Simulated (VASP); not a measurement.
Input of a VASP 6.6.1 run:

Contents of INCAR:

```
SYSTEM = TaN
PREC     = Accurate       ! precision mode
ENCUT    = 520            ! plane-wave cutoff, eV
EDIFF    = 1E-6           ! SCF threshold, eV
ISMEAR   = 0              ! smearing method
SIGMA    = 0.05           ! smearing width, eV
LREAL    = .FALSE.        ! projectors in reciprocal space
LASPH    = .TRUE.         ! aspherical terms in the spheres
NELM     = 120            ! most SCF steps
ALGO     = Normal         ! electronic algorithm
ISIF     = 2              ! what is computed and relaxed
LWAVE    = .FALSE.        ! write WAVECAR
LCHARG   = .FALSE.        ! write CHGCAR
LDIPOL   = .TRUE.       
IDIPOL   = 3            
DIPOL    = 0.5 0.5 0.500
GGA      = PE             ! functional
NBANDS   = 51             ! bands
GGA_COMPAT= .FALSE.      
NELMDL   = -8
```

File KPOINTS:

```
Automatic mesh
0
G
  12 12 1
  0 0 0
```

POSCAR

```
TaN
1.0
    3.1254115346      0.0000000000      0.0000000000
    0.0000000000      3.1254115346      0.0000000000
    0.0000000000      0.0000000000     24.6800000000
Ta N
5 5
Direct
    0.0000000000      0.0000000000      0.3287101805
    0.5000000000      0.5000000000      0.4091627214
    0.0000000000      0.0000000000      0.5000000177
    0.5000000000      0.5000000000      0.5908372649
    0.0000000000      0.0000000000      0.6712898148
    0.5000000000      0.5000000000      0.3139920047
    0.0000000000      0.0000000000      0.4123512353
    0.5000000000      0.5000000000      0.4999999935
    0.0000000000      0.0000000000      0.5876487762
    0.5000000000      0.5000000000      0.6860079911
```

Potentials or basis: VASP PAW PBE potentials, release 64 (Ta_pv, N).

Command:

```console
$ cat potpaw_PBE.64/Ta_pv/POTCAR potpaw_PBE.64/N/POTCAR > POTCAR
$ mpirun -np 1 vasp_std > vasp.out
```

**Question.** Predict the band gap on the k mesh.

**Answer.** Zero (bands 40 and 41 overlap by 2.60 eV).

**Question.** What does it give for the largest force?

**Answer.** 0.046 eV/Å.

Forces on the atoms (eV/Å):
```
Ta   0.000  0.000 -0.046
Ta   0.000  0.000 -0.002
Ta   0.000  0.000  0.000
Ta   0.000  0.000  0.002
Ta   0.000  0.000  0.046
N    0.000  0.000 -0.019
N    0.000  0.000  0.011
N    0.000  0.000  0.000
N    0.000  0.000 -0.011
N    0.000  0.000  0.019
```

Caveat: spin-orbit coupling is left out, which moves the levels of the heavy elements.

Timing: the PBE single point behind this (10 atoms in its input) took 13 min (wall time) on one MPI rank of AMD EPYC 7R43 (Zen 3). The host was shared, so the time is rough.
